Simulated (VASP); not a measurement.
Input of a VASP 6.6.1 run:

The input INCAR:

```
SYSTEM = MnS
PREC = Accurate ; ENCUT = 520
EDIFF = 1E-6 ; ISMEAR = -1
SIGMA = 0.05 ; LREAL = .FALSE.
LASPH = .TRUE. ; NELM = 150
ALGO = Normal ; ISIF = 2
LWAVE = .FALSE. ; LCHARG = .FALSE.
LMAXMIX = 4 ; LDAU = .TRUE.
LDAUTYPE = 2 ; LDAUL = 2 -1
LDAUU = 4 0 ; LDAUJ = 0 0
LDAUPRINT = 1 ; GGA = PE
NBANDS = 27
```

File KPOINTS:

```
regular mesh
0
G
  4 8 8
  0 0 0
```

The input POSCAR:

```
MnS
1.0
    0.0000000000      5.6000000000      5.6000000000
    2.8000000000      0.0000000000      2.8000000000
    2.8000000000      2.8000000000      0.0000000000
Mn S
2 2
Direct
    0.0000000000      0.0000000000      0.0000000000
    0.5000000000      0.0000000000      0.0000000000
    0.1250000000      0.2500000000      0.2500000000
    0.6250000000      0.2500000000      0.2500000000
```

Potentials or basis: VASP PAW PBE potentials, release 64 (Mn_pv, S).

The run is started by

```bash
$ cat potpaw_PBE.64/Mn_pv/POTCAR potpaw_PBE.64/S/POTCAR > POTCAR
$ mpirun -np 1 vasp_std > vasp.out
```

(1) Predict the band gap on the k mesh.

(2) Predict the pressure.

## Answers

(1) zero (bands 19 and 20 overlap by 1.32 eV).

(2) -14.3 GPa.

Caveat: the cell stands under tension; the run has no spin polarisation; U without spin polarisation on a metal has little footing.

Cost: the PBE+U single point behind this (4 atoms in its input) took 59 s on one MPI rank of AMD EPYC 9R45 (Zen 5). The host was shared with other jobs, which can slow a run.
